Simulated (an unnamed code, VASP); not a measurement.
## One calculation of TiO, two programs

```
CELL_PARAMETERS angstrom
0.00000 2.44440 2.44440
2.44440 0.00000 2.44440
2.44440 2.44440 0.00000
ATOMIC_POSITIONS crystal
Ti 0.00000 0.00000 0.00000
O 0.25000 0.25000 0.25000
```

Alike in both runs: task single point; functional PBE; k mesh 8 × 8 × 8; occupations gaussian, width 0.0137 eV; collinear spin.

```csv
,VASP,unnamed code
version,VASP 6.6.1,unnamed code
potentials or method,"VASP PAW PBE potentials, release 64 (Ti_sv, O), cutoff 600 eV",PAW plane waves
valence electrons in the cell,18,18
```

|  | VASP | unnamed code | unnamed code less VASP |
| --- | --- | --- | --- |
| pressure (GPa) | -18.8 | -19.0 | -0.22 |
| net moment per atom (μB) | 0.25 | 0.25 | 0.000 |
| size of the moment on the site where the two differ most (μB) | 0.40 | 0.32 | -0.076 |

Site moments also hang on the region over which each program counts them. With one functional, cell and mesh, what is left measures potentials, basis and numerics.
